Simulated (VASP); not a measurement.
# KNd2Sb3 (P-6m2) in VASP: notebook

Runs on KNd2Sb3. Level: PBE. Tasks: single point.

All numbers are computed with VASP 6.6.1; they aren't measurements. Logs are shortened: lines on timing, memory, paths and dates and some standing lists are left out, and cuts for length are marked.

## Step 1: The cell of the first run

Symmetry: P-6m2, No. 187, hexagonal system. Conventional cell: a = 5.423 Å, b = 5.423 Å, c = 7.111 Å, α = 90.00°, β = 90.00°, γ = 120.00°. K (site symmetry -6m2) has 5 Sb at 3.13 to 3.56 Å and 6 Nd at 3.67 Å within 4.1 Å. Nd (site symmetry 3m) has 2 Nd at 3.27 to 3.84 Å and 9 Sb at 3.53 to 3.67 Å and 3 K at 3.67 Å within 4.3 Å. Sb (site symmetry -6m2) has 3 Sb at 3.13 Å and 6 Nd at 3.53 Å and 2 K at 3.56 Å within 4.1 Å. Sb (site symmetry -6m2) has 3 K at 3.13 Å and 2 Sb at 3.56 Å and 6 Nd at 3.67 Å within 4.1 Å. Sb (site symmetry -6m2) has 5 Sb at 3.13 to 3.56 Å and 6 Nd at 3.53 Å within 4.1 Å.

The cell was built from a structure type or drawn by symmetry, and may not be a known phase.

## Step 2: Single point, PBE

The input, INCAR:

```
PREC = Accurate
ENCUT = 500
EDIFF = 1E-6
ISMEAR = 0
SIGMA = 0.2
LREAL = F
LASPH = T
NELM = 200
ALGO = Normal
ISIF = 2
LWAVE = F
LCHARG = T
GGA = PE
LELF = T
LVHAR = T
NBANDS = 32
GGA_COMPAT = F
LMAXMIX = 6
```

The input, KPOINTS:

```
Automatic mesh
0
Gamma
  4 4 2
```

The input, POSCAR:

```
KNd2Sb3
1.0
    5.4230426879      0.0000000032      0.0000000000
   -2.7115213467      4.6964927319      0.0000000000
    0.0000000000      0.0000000000      7.1109041608
K Nd Sb
1 2 3
Direct
    0.0000000000      0.0000000000      0.5000000000
    0.6666666667      0.3333333333      0.7701937717
    0.6666666667      0.3333333333      0.2298062283
    0.0000000000      0.0000000000      0.0000000000
    0.3333333333      0.6666666667      0.5000000000
    0.3333333333      0.6666666667      0.0000000000
```

Potentials or basis: VASP PAW PBE potentials, release 64 (K_sv, Nd_3, Sb), 4f in core.

Run with:

```
cat potpaw_PBE.64/K_sv/POTCAR potpaw_PBE.64/Nd_3/POTCAR potpaw_PBE.64/Sb/POTCAR > POTCAR
mpirun -np 1 vasp_std > vasp.out
```

OUTCAR:

```text
PREC = Accurate
   ENCUT = 500
   EDIFF = 1E-6
   ISMEAR = 0
   LREAL = F
   LASPH = T
   NELM = 200
   ISIF = 2
   GGA = PE

 ion  position               nearest neighbor table
   1  0.000  0.000  0.500-   5 3.13   5 3.13   5 3.13   4 3.56   4 3.56   2 3.67   3 3.67   3 3.67
                             2 3.67   3 3.67   2 3.67
   2  0.667  0.333  0.770-   3 3.27   6 3.53   4 3.53   6 3.53   4 3.53   4 3.53   6 3.53   5 3.67
                             1 3.67   5 3.67   1 3.67   1 3.67   5 3.67
   3  0.667  0.333  0.230-   2 3.27   6 3.53   4 3.53   6 3.53   4 3.53   4 3.53   6 3.53   5 3.67
                             1 3.67   5 3.67   1 3.67   1 3.67   5 3.67
   4  0.000  0.000  0.000-   6 3.13   6 3.13   6 3.13   2 3.53   3 3.53   3 3.53   2 3.53   3 3.53
                             2 3.53   1 3.56   1 3.56
   5  0.333  0.667  0.500-   1 3.13   1 3.13   1 3.13   6 3.56   6 3.56   2 3.67   3 3.67   2 3.67
                             3 3.67   3 3.67   2 3.67
   6  0.333  0.667  0.000-   4 3.13   4 3.13   4 3.13   2 3.53   3 3.53   2 3.53   3 3.53   2 3.53
                             3 3.53   5 3.56   5 3.56

  LATTYP: Found a hexagonal cell.
 ALAT       =     5.4230426879
 C/A-ratio  =     1.3112388322

  Lattice vectors:

 A1 = (   5.4230426879,   0.0000000032,   0.0000000000)
 A2 = (  -2.7115213467,   4.6964927319,   0.0000000000)
 A3 = (   0.0000000000,   0.0000000000,   7.1109041608)

Analysis of symmetry for initial positions (statically):
=====================================================================
 Subroutine PRICEL returns:
 Original cell was already a primitive cell.

 Routine SETGRP: Setting up the symmetry group for a
 hexagonal supercell.

 Subroutine GETGRP returns: Found 12 space group operations
 (whereof 12 operations were pure point group operations)
 out of a pool of 24 trial point group operations.

The static configuration has the point symmetry D_3h.

Analysis of symmetry for dynamics (positions and initial velocities):
=====================================================================
 Subroutine PRICEL returns:
 Original cell was already a primitive cell.

 Routine SETGRP: Setting up the symmetry group for a
 hexagonal supercell.

 Subroutine GETGRP returns: Found 12 space group operations
 (whereof 12 operations were pure point group operations)
 out of a pool of 24 trial point group operations.

The dynamic configuration has the point symmetry D_3h.

 Subroutine INISYM returns: Found 12 space group operations
 (whereof 12 operations are pure point group operations),
 and found     1 'primitive' translations

----------------------------------------------------------------------------------------

                                     Primitive cell

  volume of cell :     181.1096

  direct lattice vectors                    reciprocal lattice vectors
     5.423042688  0.000000003  0.000000000     0.184398327  0.106462424  0.000000000
    -2.711521347  4.696492732  0.000000000    -0.000000000  0.212924848  0.000000000
     0.000000000  0.000000000  7.110904161     0.000000000  0.000000000  0.140629093

  length of vectors
     5.423042688  5.423042688  7.110904161     0.212924848  0.212924848  0.140629093

  position of ions in fractional coordinates (direct lattice)
     0.000000000  0.000000000  0.500000000
     0.666666667  0.333333333  0.770193772
     0.666666667  0.333333333  0.229806228
     0.000000000  0.000000000  0.000000000
     0.333333333  0.666666667  0.500000000
     0.333333333  0.666666667  0.000000000

  ion indices of the primitive-cell ions
   primitive index   ion index
                 1           1
                 2           2
                 3           3
                 4           4
                 5           5
                 6           6

----------------------------------------------------------------------------------------

 KPOINTS: Automatic mesh

Automatic generation of k-mesh.
 Grid dimensions read from file:
 generate k-points for:    4    4    2

 Generating k-lattice:

  Cartesian coordinates                     Fractional coordinates (reciprocal lattice)
     0.046099582  0.026615606  0.000000000     0.250000000  0.000000000  0.000000000
    -0.000000000  0.053231212  0.000000000     0.000000000  0.250000000  0.000000000
     0.000000000  0.000000000  0.070314546     0.000000000  0.000000000  0.500000000

  Length of vectors
     0.053231212  0.053231212  0.070314546

  Shift w.r.t. Gamma in fractional coordinates (k-lattice)
     0.000000000  0.000000000  0.000000000

 Subroutine IBZKPT returns following result:
 ===========================================

 Found      8 irreducible k-points:

 Following reciprocal coordinates:
            Coordinates               Weight
  0.000000  0.000000  0.000000      1.000000
  0.250000  0.000000  0.000000      6.000000
  0.500000  0.000000  0.000000      3.000000
  0.250000  0.250000  0.000000      6.000000
  0.000000  0.000000  0.500000      1.000000
  0.250000  0.000000  0.500000      6.000000
  0.500000  0.000000  0.500000      3.000000
  0.250000  0.250000  0.500000      6.000000
   k-points           NKPTS =      8   k-points in BZ     NKDIM =      8   number of bands    NBANDS=     32
   number of dos      NEDOS =    301   number of ions     NIONS =      6
   total plane-waves  NPLWV =  86400
   dimension x,y,z NGX =    40 NGY =   40 NGZ =   54
   dimension x,y,z NGXF=    80 NGYF=   80 NGZF=  108
   ions per type =               1   2   3
   NGX,Y,Z   is equivalent  to a cutoff of  12.26, 12.26, 12.62 a.u.
   NGXF,Y,Z  is equivalent  to a cutoff of  24.52, 24.52, 25.25 a.u.
 SYSTEM =  unknown system
   PREC   = accura    normal or accurate (medium, high low for compatibility)
   ISTART =      0    job   : 0-new  1-cont  2-samecut
   ICHARG =      2    charge: 1-file 2-atom 10-const
   ISPIN  =      1    spin polarized calculation?
   LNONCOLLINEAR =      F non collinear calculations
   LSORBIT =      F    spin-orbit coupling
   LASPH  =      T    aspherical Exc in radial PAW
   ENCUT  =  500.0 eV  36.75 Ry    6.06 a.u.   9.89  9.89 12.96*2*pi/ulx,y,z
   NELM   =    200;   NELMIN=  2; NELMDL= -5     # of ELM steps
   EDIFF  = 0.1E-05   stopping-criterion for ELM
   LREAL  =      F    real-space projection
   EDIFFG = 0.1E-04   stopping-criterion for IOM
   NSW    =      0    number of steps for IOM
   IBRION =     -1    ionic relax: 0-MD 1-quasi-New 2-CG
   NFREE  =      0    steps in history (QN), initial steepest desc. (CG)
   ISIF   =      2    stress and relaxation
   ISYM   =      2    0-nonsym 1-usesym 2-fastsym
   POTIM  = 0.5000    time-step for ionic-motion
   TEBEG  =    0.0;   TEEND  =   0.0 temperature during run
   PSTRESS=    0.0 pullay stress
   NELECT =      46.0000    total number of electrons
   NUPDOWN=      -1.0000    fix difference up-down
   EMIN   =  10.00;   EMAX   =-10.00  energy-range for DOS
   EFERMI =   0.00;   METHOD = LEGACY
   ISMEAR =     0;   SIGMA  =   0.20  broadening in eV -4-tet -1-fermi 0-gaus
   EFERMI_NEDOS =   21; number of points for ismear=-14 and -15
   IALGO  =     38    algorithm
   IMIX   =      4    mixing-type and parameters
     AMIX     =   0.40;   BMIX     =  1.00
     AMIX_MAG =   1.60;   BMIX_MAG =  1.00
  volume/ion in A,a.u.               =      30.18       203.70
  Fermi-wavevector in a.u.,A,eV,Ry     =   1.036765  1.959202 14.624649  1.074881
  Thomas-Fermi vector in A             =   2.171171
   LORBIT       =      0    0 simple, 1 ext, 2 COOP (PROOUT), +10 PAW based schemes
   GGA     = PE    functional components
   LHFCALC =     F    Hartree Fock is set to
   AEXX    =    0.0000 exact exchange contribution
   IVDW    =     0    specifies the selected vdW correction
   LEPSILON=     F    determine dielectric tensor
   LRPA    =     F    only Hartree local field effects (RPA)
 non-spin polarized calculation
 Gauss-broadening in eV      SIGMA  =   0.20
  energy-cutoff  :      500.00
  volume of cell :      181.11
 maximum number of plane-waves:      4624
 NGX is ok and might be reduce to    40
   NGX = 19   NGY = 19   NGZ = 25

 number of electron      45.9999999 magnetization

 Free energy of the ion-electron system (eV)
  ---------------------------------------------------
  ext. energy  EPLUGINS =         0.00000000
  ---------------------------------------------------
  free energy    TOTEN  =       -25.73736385 eV

  energy without entropy =      -25.68627694  energy(sigma->0) =      -25.71182039

 E-fermi :   5.3322     XC(G=0):  -9.6463

 val. band max:        5.2546409668   @ k =   0.2500   0.2500   0.0000
 cond. band min:       5.4224918351   @ k =   0.2500   0.0000   0.0000
 fundamental gap:      0.1678508684
 Fermi energy:         5.3322240912

 k-point     1 :       0.0000    0.0000    0.0000
  band No.  band energies     occupation
      1     -33.2469      2.00000
      2     -33.1613      2.00000
      3     -25.2622      2.00000
      4     -14.7691      2.00000
      5     -14.3792      2.00000
      6     -14.3792      2.00000
[... 24 lines left out ...]
     31       8.4779      0.00000
     32       8.4779      0.00000

 k-point     2 :       0.2500    0.0000    0.0000
  band No.  band energies     occupation
      1     -33.2466      2.00000
      2     -33.1611      2.00000
      3     -25.2618      2.00000
      4     -14.7664      2.00000
      5     -14.3946      2.00000
      6     -14.3833      2.00000
[... 24 lines left out ...]
     31       8.3696      0.00000
     32       8.4238      0.00000
[... 173 lines left out ...]
     31       7.9233      0.00000
     32       8.2911      0.00000

 k-point     8 :       0.2500    0.2500    0.5000
  band No.  band energies     occupation
      1     -33.2352      2.00000
      2     -33.1724      2.00000
      3     -25.2615      2.00000
      4     -14.5953      2.00000
      5     -14.3834      2.00000
      6     -14.3700      2.00000
[... 24 lines left out ...]
     31       7.8998      0.00000
     32       8.3820      0.00000

------------------------ aborting loop because EDIFF is reached ----------------------------------------

  FORCE on cell =-STRESS in cart. coord.  units (eV):
  Direction    XX          YY          ZZ          XY          YZ          ZX
  --------------------------------------------------------------------------------------
  -------------------------------------------------------------------------------------
  Total        0.3189197      0.3189197      0.1531927      0.0000000      0.0000000      0.0000000
  in kB        2.8213072      2.8213072      1.3552119      0.0000000      0.0000000      0.0000000
  external PRESSURE =       2.3326088 kB  Pullay stress =       0.0000000 kB

 VOLUME and BASIS-vectors are now :
 -----------------------------------------------------------------------------
  energy-cutoff  :      500.00
  volume of cell :      181.11
      direct lattice vectors                 reciprocal lattice vectors
     5.423042688  0.000000003  0.000000000     0.184398327  0.106462424  0.000000000
    -2.711521347  4.696492732  0.000000000    -0.000000000  0.212924848  0.000000000
     0.000000000  0.000000000  7.110904161     0.000000000  0.000000000  0.140629093

 POSITION                                       TOTAL-FORCE (eV/Angst)
 -----------------------------------------------------------------------------------
      0.00000      0.00000      3.55545        -0.000000     -0.000000      0.000000
      2.71152      1.56550      5.47677         0.000000      0.000000     -0.074117
      2.71152      1.56550      1.63413         0.000000      0.000000      0.074117
      0.00000      0.00000      0.00000        -0.000000     -0.000000      0.000000
     -0.00000      3.13100      3.55545        -0.000000     -0.000000      0.000000
     -0.00000      3.13100      0.00000         0.000000     -0.000000      0.000000
 -----------------------------------------------------------------------------------
    total drift:                               -0.000000      0.000000      0.000000

  FREE ENERGIE OF THE ION-ELECTRON SYSTEM (eV)
  ---------------------------------------------------
  free  energy   TOTEN  =       -25.7373638495 eV

  energy  without entropy=      -25.6862769371  energy(sigma->0) =      -25.71182039
```

It took 45 s on 1 thread of Intel Xeon 6975P-C (Granite Rapids), shared host; peak memory 0.29 GiB.

What came out:

- Free energy: -25.7374 eV
- Pressure: 0.2 GPa
- Largest force: 0.074 eV/Å
- Band gap on the k mesh: zero (bands 23 and 24 overlap by 0.82 eV)

Forces in eV/Å, atoms in the order of the input:
```
K    0.000  0.000  0.000
Nd   0.000  0.000 -0.074
Nd   0.000  0.000  0.074
Sb   0.000  0.000  0.000
Sb   0.000  0.000  0.000
Sb   0.000  0.000  0.000
```

Caveat: the k points lie up to 0.44 Å⁻¹ apart, too coarse for converged energies and pressures of a metal; spin-orbit coupling is left out, which moves the levels of the heavy elements; the 4f electrons are frozen in the core, so they carry no moment and show no levels. Spin polarisation is off, so any magnetic state and its effect on volume and gap are missing.

## Step 3: Single point, PBE

The input, INCAR:

```
SYSTEM = KNd2Sb3
  ALGO = Normal
  EDIFF = 1E-6
  ENCUT = 500
  GGA = PE
  GGA_COMPAT = .False.
  ISIF = 2
  ISMEAR = 0
  LASPH = .True.
  LCHARG = .True.
  LELF = .True.
  LMAXMIX = 6
  LREAL = .False.
  LVHAR = .True.
  LWAVE = .False.
  NBANDS = 32
  NELM = 200
  PREC = Accurate
  SIGMA = 0.2
```

The input, KPOINTS:

```
k-points
0
Gamma
  4 4 2
  0 0 0
```

The input, POSCAR:

```
KNd2Sb3
1.0
    5.4179903501      0.0000000000      0.0000000000
   -2.7089951750      4.6921172806      0.0000000000
    0.0000000000      0.0000000000      7.1299250636
K Nd Sb
1 2 3
Direct
    0.0000000000      0.0000000000      0.0000000000
    0.6666666667      0.3333333333      0.2690877234
    0.6666666667      0.3333333333      0.7309122766
    0.0000000000      0.0000000000      0.5000000000
    0.3333333333      0.6666666667      0.0000000000
    0.3333333333      0.6666666667      0.5000000000
```

Potentials or basis: VASP PAW PBE potentials, release 64 (K_sv, Nd_3, Sb), 4f in core.

Run with:

```
cat potpaw_PBE.64/K_sv/POTCAR potpaw_PBE.64/Nd_3/POTCAR potpaw_PBE.64/Sb/POTCAR > POTCAR
mpirun -np 1 vasp_std > vasp.out
```

Wall time 44 s (1 thread of Intel Xeon 6975P-C (Granite Rapids), shared host); peak memory 0.29 GiB.

Results (log left out):

```yaml
Free_energy: -25.7369 eV
Pressure: 0.2 GPa
Largest_force: 0.028 eV/Å
Band_gap_on_the_k_mesh: zero (bands 23 and 24 overlap by 0.84 eV)
```

Forces on the atoms (eV/Å):
```
K    0.000  0.000  0.000
Nd   0.000  0.000  0.028
Nd   0.000  0.000 -0.028
Sb   0.000  0.000  0.000
Sb   0.000  0.000  0.000
Sb   0.000  0.000  0.000
```

Stress tensor (GPa, compression positive):
```
 0.39  0.00  0.00
 0.00  0.39  0.00
 0.00  0.00 -0.20
```

Levels at points of the mesh, in eV from the Fermi level:
```tsv
k point	band 19	band 20	band 21	band 22	band 23	band 24	band 25	band 26	band 27	band 28
(0.00, 0.00, 0.00)	-1.81	-1.81	-0.98	-0.86	-0.86	-0.30	0.52	0.52	1.86	2.27
(0.50, 0.00, 0.00)	-1.87	-1.75	-1.67	-0.37	0.34	0.85	1.42	1.51	1.81	1.88
(0.00, 0.00, 0.50)	-1.88	-1.88	-1.37	-1.16	-1.16	0.22	0.96	0.96	1.08	1.32
(0.50, 0.00, 0.50)	-1.74	-1.52	-1.38	-1.23	0.33	0.92	1.30	1.35	1.45	1.62
```

Caveat: the k points lie up to 0.44 Å⁻¹ apart, too coarse for converged energies and pressures of a metal; spin-orbit coupling is left out, which moves the levels of the heavy elements; the 4f electrons are frozen in the core, so they carry no moment and show no levels.

(Continued in part 2 of 3.)
